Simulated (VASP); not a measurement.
**ZrC: relaxation of cell and atoms with PBE**

The system is ZrC.

```
Zr C
1.0
     1.61709   -5.04578    0.00000
     1.61709    5.04578    0.00000
     0.00000    0.00000    3.36200
Zr C
2 2
Cartesian
  1.6171 1.3901 2.5215
  1.6171 -1.3901 0.8405
  1.6171 3.6497 2.5215
  1.6171 -3.6497 0.8405
```

```yaml
Program: VASP 6.6.1
Task: relaxation of cell and atoms
Functional: PBE
Potentials_or_basis: VASP PAW PBE potentials, release 64 (Zr_sv, C)
Cutoff: 600 eV
k_mesh: 14 × 14 × 12
Occupations: gaussian, width 0.1 eV
Spin: no spin polarisation
Dipole_correction: no
Further_INCAR_settings: ALGO = Fast; EDIFF = 1e-06; IBRION = 2; EDIFFG = -0.01; NSW = 80; ISIF = 3
```

- Relaxed volume: 13.68 Å³/atom
- Relaxed cell: a = 5.285 Å, b = 5.285 Å, c = 3.367 Å, α = 90.00°, β = 90.00°, γ = 144.43°
- Space group after relaxing (to 0.1 Å): Cmcm (No. 63)
- Energy gained by relaxing: 0.2 meV/atom
- Ionic steps: 9
- Pressure after relaxing: 0.0 GPa
- Largest force after relaxing: 0.004 eV/Å
- Band gap on the k mesh: zero (bands 16 and 17 overlap by 0.37 eV)

Forces on the atoms (eV/Å):
```
Zr   0.000 -0.004  0.000
Zr   0.000  0.004  0.000
C    0.000 -0.002  0.000
C    0.000  0.002  0.000
```

Step by step:
```
step  energy change (eV)  largest force (eV/Å)  pressure (GPa)  volume (Å³)
   1              0.0000                0.0710            0.09        54.86
   2             -0.0005                0.0294           -0.10        54.92
   3             -0.0005                0.0270           -0.12        54.93
   4             -0.0006                0.0176            0.10        54.86
   5             -0.0006                0.0185            0.11        54.85
   6             -0.0007                0.0129           -0.02        54.86
   7             -0.0007                0.0092           -0.10        54.87
   8             -0.0008                0.0078           -0.07        54.83
   9             -0.0008                0.0043            0.00        54.71
```

Final structure:
```
CELL_PARAMETERS angstrom
1.61432 -5.03247 0.00000
1.61432 5.03247 0.00000
0.00000 0.00000 3.36716
ATOMIC_POSITIONS crystal
Zr 0.36257 0.63743 0.75000
Zr 0.63743 0.36257 0.25000
C 0.13710 0.86290 0.75000
C 0.86290 0.13710 0.25000
```

Levels at points of the mesh, in eV from the Fermi level:
```
           k point  band 14  band 15  band 16  band 17  band 18  band 19
(0.00, 0.00, 0.00)    -0.28    -0.18     0.13     0.59     0.70     1.04
(0.50, 0.00, 0.00)    -3.29    -2.91    -1.04     1.38     2.35     4.21
(0.50, 0.50, 0.00)    -0.36    -0.19     0.03     0.26     0.88     1.67
(0.00, 0.00, 0.50)    -2.69    -2.68    -2.68     2.64     2.64     4.04
(0.50, 0.00, 0.50)    -1.96    -1.26    -1.26     1.07     1.07     3.04
(0.50, 0.50, 0.50)    -2.90    -2.49    -2.49     3.27     3.27     3.77
```

Run time: 90 min on 1 thread of Oxide Virtual Turin-like Processor, with other jobs on the host, peak memory 0.57 GiB.
